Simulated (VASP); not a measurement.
Crystal: Si.

```
CELL_PARAMETERS angstrom
5.46809 0.00000 0.00000
0.00000 5.46809 0.00000
0.00000 0.00000 5.46809
ATOMIC_POSITIONS crystal
Si 0.50000 0.50000 0.50000
Si 0.00000 0.00000 0.00000
Si 0.25000 0.00000 0.50000
Si 0.50000 0.25000 0.00000
Si 0.50000 0.75000 0.00000
Si 0.75000 0.00000 0.50000
Si 0.00000 0.50000 0.75000
Si 0.00000 0.50000 0.25000
```

```yaml
Program: VASP 6.6.1
Task: relaxation of cell and atoms
Functional: r2SCAN
Potentials_or_basis: VASP PAW PBE potentials, release 64 (Si)
Cutoff: 600 eV
k_mesh: 4 × 4 × 4
Occupations: gaussian, width 0.1 eV
Spin: no spin polarisation
```

At the start: pressure -14.5 GPa; volume 20.44 Å³/atom.

How do energy, volume and symmetry change on relaxing?

Over 4 steps the energy falls by 382.7 meV/atom and the volume is 14.20 Å³/atom (-30.5 %); space group Pm-3n (No. 223, to 0.1 Å) before and after.

The path:
```
step  energy change (eV)  largest force (eV/Å)  pressure (GPa)  volume (Å³)
   1              0.0000                0.0000          -14.48       163.50
   2             -2.8666                0.0000           -5.81       123.56
   3             -3.0585                0.0000           -0.85       114.94
   4             -3.0612                0.0000            0.18       113.62
```

Final structure:
```xyz
8
Lattice="4.8434 0.0000 0.0000 0.0000 4.8434 0.0000 0.0000 0.0000 4.8434" Properties=species:S:1:pos:R:3 pbc="T T T"
Si    2.4217    2.4217    2.4217
Si    4.8434    0.0000    4.8434
Si    1.2109    0.0000    2.4217
Si    2.4217    1.2109    0.0000
Si    2.4217    3.6326    0.0000
Si    3.6326    4.8434    2.4217
Si    4.8434    2.4217    3.6326
Si    4.8434    2.4217    1.2109
```

Caveat: the volume moved by over 15 % at a fixed basis, so the end points are rough; the PAW data sets were made with another functional, which shifts forces and pressure a little.

Run time: the r2SCAN cell relaxation behind this (8 atoms in its input) took 19 min of wall time on one MPI rank of AMD EPYC 7R13. The command was `mpirun -np 1 vasp_std > vasp.out`. The host was shared, so the time is rough.
